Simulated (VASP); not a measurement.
## GaSb4: single point with PBE

GaSb4:

```
Ga Sb
1.0
    -2.77121    2.77121    4.50768
     2.77121   -2.77121    4.50768
     2.77121    2.77121   -4.50768
Ga Sb
1 4
Direct
  0.00000 0.00000 0.00000
  0.32512 0.32512 0.00000
  0.67488 0.67488 0.00000
  0.50000 0.00000 0.50000
  0.00000 0.50000 0.50000
```

The cell was generated, and may not be a known phase.

* Program: VASP 6.6.1
* Task: single point
* Functional: PBE
* Potentials or basis: VASP PAW PBE potentials, release 64 (Ga_d, Sb)
* Cutoff: 520 eV
* k mesh: 6 × 6 × 6
* Occupations: gaussian, width 0.1 eV
* Spin: no spin polarisation
* Dipole correction: no
* Further INCAR settings: ALGO = Normal; EDIFF = 1e-06; NBANDS = 24

* Pressure: 0.1 GPa
* Largest force: 0.016 eV/Å
* Band gap on the k mesh: zero (an odd number of electrons rules out a gap without spin polarisation)

Forces on the atoms (eV/Å):
```
Ga   0.000  0.000  0.000
Sb   0.000  0.000  0.016
Sb   0.000  0.000 -0.016
Sb   0.000  0.000  0.000
Sb   0.000  0.000  0.000
```

Stress tensor (GPa, compression positive):
```
 0.28  0.00  0.00
 0.00  0.28  0.00
 0.00  0.00 -0.13
```

Levels at points of the mesh, in eV from the Fermi level:
```
           k point  band 13  band 14  band 15  band 16  band 17  band 18  band 19  band 20  band 21  band 22
(0.00, 0.00, 0.00)    -2.92    -2.08    -2.08    -1.78    -1.78    -1.53    -0.87     3.22     3.50     4.50
(0.50, 0.00, 0.00)    -3.48    -1.84    -1.20    -0.35     0.35     0.55     1.49     2.39     2.45     4.08
(0.50, 0.50, 0.00)    -1.29    -0.97    -0.58     0.31     0.50     0.87     1.86     2.62     2.83     2.83
(0.50, 0.50, 0.50)    -1.33    -1.33    -0.53    -0.50     0.23     0.41     0.51     0.51     2.66     2.66
```

Wall time 60 s on 1 thread of Intel(R) Xeon(R) 6975P-C (Granite Rapids) (shared host), peak memory 0.35 GiB.

Caveat: spin-orbit coupling is left out, which moves the levels of the heavy elements; an odd number of electrons without spin polarisation forces a metal; a magnetic or distorted state may lie lower.
